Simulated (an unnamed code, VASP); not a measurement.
Two plane-wave programs on B2SbN

Contents of INCAR:

```
SYSTEM = B2SbN
PREC = Accurate
ENCUT = 600
EDIFF = 1E-6
ISMEAR = -1
SIGMA = 0.02
LREAL = .FALSE.
LASPH = .TRUE.
NELM = 200
ALGO = Normal
ISIF = 2
LWAVE = .FALSE.
LCHARG = .FALSE.
MAGMOM = 0 0 0 0 0 0 0 0 0 0 0 0 0 0 0 0 0 0 0 0 0 0 0 0
LORBIT = 11
LSORBIT = .TRUE.
GGA_COMPAT = .FALSE.
LORBMOM = .TRUE.
GGA = PE
NBANDS = 50
```

Contents of KPOINTS:

```
regular mesh
0
G
  8 8 8
  0 0 0
```

File POSCAR:

```
B2SbN
1.0
   -2.2639374661      2.2639374661      4.3093743741
    2.2639374661     -2.2639374661      4.3093743741
    2.2639374661      2.2639374661     -4.3093743741
N B Sb
2 4 2
Direct
    0.0000000000      0.0000000000      0.0000000000
    0.2500000000      0.7500000000      0.5000000000
    0.6250000000      0.7282017044      0.6032017044
    0.9782017044      0.3750000000      0.1032017044
    0.1250000000      0.0217982956      0.3967982956
    0.2717982956      0.8750000000     -0.1032017044
    0.5000000000      0.5000000000      0.0000000000
    0.7500000000      0.2500000000      0.5000000000
```

Input for the unnamed code:

```yaml
crystal:
  lattice:
    - [-2.2639374661, 2.2639374661, 4.3093743741]
    - [2.2639374661, -2.2639374661, 4.3093743741]
    - [2.2639374661, 2.2639374661, -4.3093743741]
  atoms:
    - { symbol: "N", position: [0.0, 0.0, 0.0] }
    - { symbol: B, position: [0.625, 0.7282017044, 0.6032017044] }
    - { symbol: "N", position: [0.25, 0.75, 0.5] }
    - { symbol: B, position: [0.9782017044, 0.375, 0.1032017044] }
    - { symbol: Sb, position: [0.5, 0.5, 0.0] }
    - { symbol: B, position: [0.125, 0.0217982956, 0.3967982956] }
    - { symbol: Sb, position: [0.75, 0.25, 0.5] }
    - { symbol: B, position: [0.2717982956, 0.875, -0.1032017044] }
kpoints:
  mp_grid: { grid: [8, 8, 8] }
  band_path:
    path:
      - [0.0, 0.0, 0.0]
      - [0.0, 0.0, 0.5]
      - [0.25, 0.25, 0.25]
      - [0.0, 0.5, 0.0]
      - [0.5, 0.5, -0.5]
      - [0.3189986212, 0.6810013788, -0.3189986212]
      - [-0.3189986212, 0.3189986212, 0.3189986212]
      - [-0.1379972425, 0.1379972425, 0.5]
      - [0.5, 0.5, -0.1379972425]
      - [0.234375, -0.234375, 0.234375]
      - [-0.101562, -0.101562, 0.101562]
    npoints: 1
hamiltonian:
  xc: pbe
scf:
  occupations: { method: fermi_dirac, width: 0.02 }
  n_extra_bands: 12
magnetization:
  noncollinear: true
  spin_orbit: true
output:
  forces: true
  stress: true
  eigenvalues: true
```

Alike in both runs: task single point; functional PBE; k mesh 8 × 8 × 8; occupations fermi-dirac, width 0.02 eV; non-collinear spin, spin-orbit coupling.

```csv
,VASP,unnamed code
version,VASP 6.6.1,unnamed code
potentials or method,"VASP PAW PBE potentials, release 64 (N, B, Sb)","plane waves, PAW"
plane-wave cutoff (eV),600,420
valence electrons in the cell,32,52
```

```csv
,VASP,unnamed code,unnamed code less VASP
pressure (GPa),1.8,1.2,-0.53
rms of the force components (eV/Å),0.141,0.100,-0.0405
net moment per atom (μB),0.00,0.00,0.000
```

The functional is the same, so the differences come from potentials, cutoffs and numerics. VASP's potentials hold 32 valence electrons a cell and the unnamed code's 52, so a difference there can come from the potentials and not from the codes.

Run times:

|  | unnamed code | VASP |
| --- | --- | --- |
| wall time | 57 s | not given |
| run on | 4 threads | 1 core |
| processor | Intel Xeon at 2.5 GHz (Skylake/Cascade Lake) | AMD EPYC 7R13 |
| launch command | `dft run input.yaml --threads 4 --pin off --max-ram 6451MiB --backend cpu --events-out ev --progress --plain --runs-dir out` | `mpirun -np 1 vasp_ncl > vasp.out` |

Each time is that of a single run on a host shared with other jobs, which can slow it. A run may also have computed things that aren't shown. The unnamed code was a development build.
